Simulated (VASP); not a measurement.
# CsPbCl3 (Pm-3m) in VASP: notebook

CsPbCl3 is run at these levels: PBEsol; tasks: single point, relaxation of cell and atoms.

Everything below comes from runs of VASP 6.6.1. Logs are shortened: lines on timing, memory, paths and dates and some standing lists are left out, and cuts for length are marked.

## Step 1: The cell of the first run

The structure is cubic, space group Pm-3m (No. 221). Conventional cell: a = 5.624 Å, b = 5.624 Å, c = 5.624 Å, α = 90.00°, β = 90.00°, γ = 90.00°. Within 5.2 Å of Cs (site symmetry m-3m) lie 12 Cl at 3.98 Å and 8 Pb at 4.87 Å. Pb (site symmetry m-3m) has 6 Cl at 2.81 Å within 3.7 Å. Within 3.7 Å of Cl (site symmetry 4/mmm) lie 2 Pb at 2.81 Å.

## Step 2: Single point, PBEsol

INCAR

```
SYSTEM = CsPbCl3
  PREC = Accurate
  ENCUT = 520
  EDIFF = 1E-7
  ISMEAR = 0
  SIGMA = 0.02
  LREAL = .False.
  LASPH = .True.
  NELM = 60
  ALGO = Normal
  ISIF = 2
  LWAVE = .False.
  LCHARG = .False.
  GGA = PS
  NBANDS = 30
```

KPOINTS

```
Automatic mesh
0
Gamma
  4 4 4
  0 0 0
```

POSCAR

```
CsPbCl3
1.0
    5.6240465897      0.0000000000      0.0000000000
    0.0000000000      5.6240465897      0.0000000000
    0.0000000000      0.0000000000      5.6240465897
Cs Pb Cl
1 1 3
Direct
    0.0000000000      0.0000000000      0.0000000000
    0.5000000000      0.5000000000      0.5000000000
    0.0000000000      0.5000000000      0.5000000000
    0.5000000000      0.0000000000      0.5000000000
    0.5000000000      0.5000000000      0.0000000000
```

Potentials or basis: VASP PAW PBE potentials, release 64 (Cs_sv, Pb_d, Cl).

Launch:

```
> cat potpaw_PBE.64/Cs_sv/POTCAR potpaw_PBE.64/Pb_d/POTCAR potpaw_PBE.64/Cl/POTCAR > POTCAR
> mpirun -np 1 vasp_std > vasp.out
```

OUTCAR:

```text
SYSTEM = CsPbCl3
   PREC = Accurate
   ENCUT = 520
   EDIFF = 1E-7
   ISMEAR = 0
   LREAL = .False.
   LASPH = .True.
   NELM = 60
   ISIF = 2
   GGA = PS

 ion  position               nearest neighbor table
   1  0.000  0.000  0.000-
   2  0.500  0.500  0.500-   3 2.81   4 2.81   5 2.81   5 2.81   4 2.81   3 2.81
   3  0.000  0.500  0.500-   2 2.81   2 2.81
   4  0.500  0.000  0.500-   2 2.81   2 2.81
   5  0.500  0.500  0.000-   2 2.81   2 2.81

  LATTYP: Found a simple cubic cell.
 ALAT       =     5.6240465897

  Lattice vectors:

 A1 = (   5.6240465897,   0.0000000000,   0.0000000000)
 A2 = (   0.0000000000,   5.6240465897,   0.0000000000)
 A3 = (   0.0000000000,   0.0000000000,   5.6240465897)

Analysis of symmetry for initial positions (statically):
=====================================================================
 Subroutine PRICEL returns:
 Original cell was already a primitive cell.

 Routine SETGRP: Setting up the symmetry group for a
 simple cubic supercell.

 Subroutine GETGRP returns: Found 48 space group operations
 (whereof 48 operations were pure point group operations)
 out of a pool of 48 trial point group operations.

The static configuration has the point symmetry O_h .

Analysis of symmetry for dynamics (positions and initial velocities):
=====================================================================
 Subroutine PRICEL returns:
 Original cell was already a primitive cell.

 Routine SETGRP: Setting up the symmetry group for a
 simple cubic supercell.

 Subroutine GETGRP returns: Found 48 space group operations
 (whereof 48 operations were pure point group operations)
 out of a pool of 48 trial point group operations.

The dynamic configuration has the point symmetry O_h .

 Subroutine INISYM returns: Found 48 space group operations
 (whereof 48 operations are pure point group operations),
 and found     1 'primitive' translations

----------------------------------------------------------------------------------------

                                     Primitive cell

  volume of cell :     177.8880

  direct lattice vectors                    reciprocal lattice vectors
     5.624046590  0.000000000  0.000000000     0.177807915  0.000000000  0.000000000
     0.000000000  5.624046590  0.000000000     0.000000000  0.177807915  0.000000000
     0.000000000  0.000000000  5.624046590     0.000000000  0.000000000  0.177807915

  length of vectors
     5.624046590  5.624046590  5.624046590     0.177807915  0.177807915  0.177807915

  position of ions in fractional coordinates (direct lattice)
     0.000000000  0.000000000  0.000000000
     0.500000000  0.500000000  0.500000000
     0.000000000  0.500000000  0.500000000
     0.500000000  0.000000000  0.500000000
     0.500000000  0.500000000  0.000000000

  ion indices of the primitive-cell ions
   primitive index   ion index
                 1           1
                 2           2
                 3           3
                 4           4
                 5           5

----------------------------------------------------------------------------------------

 KPOINTS: Automatic mesh

Automatic generation of k-mesh.
 Grid dimensions read from file:
 generate k-points for:    4    4    4

 Generating k-lattice:

  Cartesian coordinates                     Fractional coordinates (reciprocal lattice)
     0.044451979  0.000000000  0.000000000     0.250000000  0.000000000  0.000000000
     0.000000000  0.044451979  0.000000000     0.000000000  0.250000000  0.000000000
     0.000000000  0.000000000  0.044451979     0.000000000  0.000000000  0.250000000

  Length of vectors
     0.044451979  0.044451979  0.044451979

  Shift w.r.t. Gamma in fractional coordinates (k-lattice)
     0.000000000  0.000000000  0.000000000

 Subroutine IBZKPT returns following result:
 ===========================================

 Found     10 irreducible k-points:

 Following reciprocal coordinates:
            Coordinates               Weight
  0.000000  0.000000  0.000000      1.000000
  0.250000  0.000000  0.000000      6.000000
  0.500000  0.000000  0.000000      3.000000
  0.250000  0.250000  0.000000     12.000000
  0.500000  0.250000  0.000000     12.000000
  0.500000  0.500000  0.000000      3.000000
  0.250000  0.250000  0.250000      8.000000
  0.500000  0.250000  0.250000     12.000000
  0.500000  0.500000  0.250000      6.000000
  0.500000  0.500000  0.500000      1.000000
   k-points           NKPTS =     10   k-points in BZ     NKDIM =     10   number of bands    NBANDS=     30
   number of dos      NEDOS =    301   number of ions     NIONS =      5
   total plane-waves  NPLWV =  74088
   dimension x,y,z NGX =    42 NGY =   42 NGZ =   42
   dimension x,y,z NGXF=    84 NGYF=   84 NGZF=   84
   ions per type =               1   1   3
   NGX,Y,Z   is equivalent  to a cutoff of  12.42, 12.42, 12.42 a.u.
   NGXF,Y,Z  is equivalent  to a cutoff of  24.83, 24.83, 24.83 a.u.
 SYSTEM =  CsPbCl3
   PREC   = accura    normal or accurate (medium, high low for compatibility)
   ISTART =      0    job   : 0-new  1-cont  2-samecut
   ICHARG =      2    charge: 1-file 2-atom 10-const
   ISPIN  =      1    spin polarized calculation?
   LNONCOLLINEAR =      F non collinear calculations
   LSORBIT =      F    spin-orbit coupling
   LASPH  =      T    aspherical Exc in radial PAW
   ENCUT  =  520.0 eV  38.22 Ry    6.18 a.u.  10.46 10.46 10.46*2*pi/ulx,y,z
   NELM   =     60;   NELMIN=  2; NELMDL= -5     # of ELM steps
   EDIFF  = 0.1E-06   stopping-criterion for ELM
   LREAL  =      F    real-space projection
   EDIFFG = 0.1E-05   stopping-criterion for IOM
   NSW    =      0    number of steps for IOM
   IBRION =     -1    ionic relax: 0-MD 1-quasi-New 2-CG
   NFREE  =      0    steps in history (QN), initial steepest desc. (CG)
   ISIF   =      2    stress and relaxation
   ISYM   =      2    0-nonsym 1-usesym 2-fastsym
   POTIM  = 0.5000    time-step for ionic-motion
   TEBEG  =    0.0;   TEEND  =   0.0 temperature during run
   PSTRESS=    0.0 pullay stress
   NELECT =      44.0000    total number of electrons
   NUPDOWN=      -1.0000    fix difference up-down
   EMIN   =  10.00;   EMAX   =-10.00  energy-range for DOS
   EFERMI =   0.00;   METHOD = LEGACY
   ISMEAR =     0;   SIGMA  =   0.02  broadening in eV -4-tet -1-fermi 0-gaus
   EFERMI_NEDOS =   21; number of points for ismear=-14 and -15
   IALGO  =     38    algorithm
   IMIX   =      4    mixing-type and parameters
     AMIX     =   0.40;   BMIX     =  1.00
     AMIX_MAG =   1.60;   BMIX_MAG =  1.00
  volume/ion in A,a.u.               =      35.58       240.09
  Fermi-wavevector in a.u.,A,eV,Ry     =   1.027646  1.941969 14.368515  1.056056
  Thomas-Fermi vector in A             =   2.161602
   LORBIT       =      0    0 simple, 1 ext, 2 COOP (PROOUT), +10 PAW based schemes
   GGA     = PS    functional components
   LHFCALC =     F    Hartree Fock is set to
   AEXX    =    0.0000 exact exchange contribution
   IVDW    =     0    specifies the selected vdW correction
   LEPSILON=     F    determine dielectric tensor
   LRPA    =     F    only Hartree local field effects (RPA)
 non-spin polarized calculation
 Gauss-broadening in eV      SIGMA  =   0.02
  energy-cutoff  :      520.00
  volume of cell :      177.89
 maximum number of plane-waves:      4828
 NGX is ok and might be reduce to    42
   NGX = 21   NGY = 21   NGZ = 21

 number of electron      44.0000011 magnetization

 Free energy of the ion-electron system (eV)
  ---------------------------------------------------
  ext. energy  EPLUGINS =         0.00000000
  ---------------------------------------------------
  free energy    TOTEN  =       -18.35947298 eV

  energy without entropy =      -18.35947298  energy(sigma->0) =      -18.35947298

 E-fermi :   1.7104     XC(G=0):  -7.9631

 val. band max:        1.5850568774   @ k =   0.5000   0.5000   0.5000
 cond. band min:       3.4316727532   @ k =   0.5000   0.5000   0.5000
 fundamental gap:      1.8466158757
 Fermi energy:         1.7103626631

 k-point     1 :       0.0000    0.0000    0.0000
  band No.  band energies     occupation
      1     -19.7076      2.00000
      2     -15.1455      2.00000
      3     -15.1455      2.00000
      4     -14.9071      2.00000
      5     -14.9071      2.00000
      6     -14.9071      2.00000
[... 22 lines left out ...]
     29       7.6664      0.00000
     30       7.6664      0.00000

 k-point     2 :       0.2500    0.0000    0.0000
  band No.  band energies     occupation
      1     -19.7065      2.00000
      2     -15.1454      2.00000
      3     -15.0958      2.00000
      4     -14.9079      2.00000
      5     -14.9079      2.00000
      6     -14.9071      2.00000
[... 22 lines left out ...]
     29       6.9657      0.00000
     30       7.8422      0.00000

 k-point     3 :       0.5000    0.0000    0.0000
  band No.  band energies     occupation
      1     -19.7055      2.00000
      2     -15.1453      2.00000
      3     -15.0442      2.00000
      4     -14.9086      2.00000
      5     -14.9086      2.00000
      6     -14.9071      2.00000
[... 22 lines left out ...]
     29       7.3089      0.00000
     30       8.4276      0.00000

 k-point     4 :       0.2500    0.2500    0.0000
  band No.  band energies     occupation
      1     -19.7055      2.00000
      2     -15.1216      2.00000
      3     -15.0672      2.00000
      4     -14.9086      2.00000
      5     -14.9079      2.00000
      6     -14.9078      2.00000
[... 154 lines left out ...]
     29       7.7082      0.00000
     30       7.7469      0.00000

 k-point     9 :       0.5000    0.5000    0.2500
  band No.  band energies     occupation
      1     -19.7029      2.00000
      2     -15.0395      2.00000
      3     -14.9756      2.00000
      4     -14.9100      2.00000
      5     -14.9093      2.00000
      6     -14.9093      2.00000
[... 22 lines left out ...]
     29       7.3818      0.00000
     30       7.8176      0.00000

 k-point    10 :       0.5000    0.5000    0.5000
  band No.  band energies     occupation
      1     -19.7022      2.00000
      2     -14.9755      2.00000
      3     -14.9755      2.00000
      4     -14.9101      2.00000
      5     -14.9101      2.00000
      6     -14.9101      2.00000
[... 22 lines left out ...]
     29       7.1436      0.00000
     30       8.3932      0.00000

------------------------ aborting loop because EDIFF is reached ----------------------------------------

  FORCE on cell =-STRESS in cart. coord.  units (eV):
  Direction    XX          YY          ZZ          XY          YZ          ZX
  --------------------------------------------------------------------------------------
  -------------------------------------------------------------------------------------
  Total       -0.0190251     -0.0190251     -0.0190251      0.0000000      0.0000000     -0.0000000
  in kB       -0.1713522     -0.1713522     -0.1713522      0.0000000      0.0000000     -0.0000000
  external PRESSURE =      -0.1713522 kB  Pullay stress =       0.0000000 kB

 VOLUME and BASIS-vectors are now :
 -----------------------------------------------------------------------------
  energy-cutoff  :      520.00
  volume of cell :      177.89
      direct lattice vectors                 reciprocal lattice vectors
     5.624046590  0.000000000  0.000000000     0.177807915  0.000000000  0.000000000
     0.000000000  5.624046590  0.000000000     0.000000000  0.177807915  0.000000000
     0.000000000  0.000000000  5.624046590     0.000000000  0.000000000  0.177807915

 POSITION                                       TOTAL-FORCE (eV/Angst)
 -----------------------------------------------------------------------------------
      0.00000      0.00000      0.00000         0.000000      0.000000      0.000000
      2.81202      2.81202      2.81202         0.000000      0.000000      0.000000
      0.00000      2.81202      2.81202         0.000000      0.000000      0.000000
      2.81202      0.00000      2.81202         0.000000      0.000000      0.000000
      2.81202      2.81202      0.00000         0.000000      0.000000      0.000000
 -----------------------------------------------------------------------------------
    total drift:                                0.000000     -0.000000     -0.000000

  FREE ENERGIE OF THE ION-ELECTRON SYSTEM (eV)
  ---------------------------------------------------
  free  energy   TOTEN  =       -18.3594729829 eV

  energy  without entropy=      -18.3594729829  energy(sigma->0) =      -18.35947298
```

Run time: 54 s. Hardware: 1 thread of AMD EPYC 7R13, shared host; peak memory 0.27 GiB.

Results:

* Free energy: -18.3595 eV
* Pressure: 0.0 GPa
* Band gap on the k mesh: 1.85 eV, direct

Caveat: the PAW data sets were made with another functional, which shifts forces and pressure a little; spin-orbit coupling is left out, which moves the levels of the heavy elements. A k mesh can miss the band edges.

[end of part 1 of 2]
